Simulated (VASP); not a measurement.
Here is a VASP 6.6.1 calculation.

File INCAR:

```
SYSTEM = Cu
PREC = Accurate
ENCUT = 520
EDIFF = 1E-6
ISMEAR = -1
SIGMA = 0.05
LREAL = .False.
LASPH = .True.
NELM = 60
ALGO = Normal
ISIF = 2
LWAVE = .False.
LCHARG = .True.
GGA = PS
LELF = .True.
LVHAR = .True.
NBANDS = 18
```

File KPOINTS:

```
Automatic mesh
0
Gamma
  11 11 11
  0 0 0
```

File POSCAR:

```
Cu
1.0
    1.1539358128     -3.7849939613      0.0000000000
    1.1539358128      3.7849939613      0.0000000000
    0.0000000000      0.0000000000      2.3634338694
Cu
2
Direct
    0.8673462380      0.1326537620      0.7500000000
    0.1326537620      0.8673462380      0.2500000000
```

Potentials or basis: VASP PAW PBE potentials, release 64 (Cu).

Run with:

```sh
$ cat potpaw_PBE.64/Cu/POTCAR > POTCAR
$ mpirun -np 1 vasp_std > vasp.out
```

(1) Predict the band gap on the k mesh.

(2) What does it give for the largest force?

(3) Estimate the pressure.

Answers

(1) zero (bands 11 and 12 overlap by 5.86 eV).

(2) 0.009 eV/Å.

(3) 30.7 GPa.

Caveat: the cell stands under pressure; the PAW data sets were made with another functional, which shifts forces and pressure a little.

Cost: the PBEsol single point behind this (2 atoms in its input) took 2.6 min (wall time) on one MPI rank of Intel Xeon 8259CL. The host was shared with other jobs, which can slow a run.
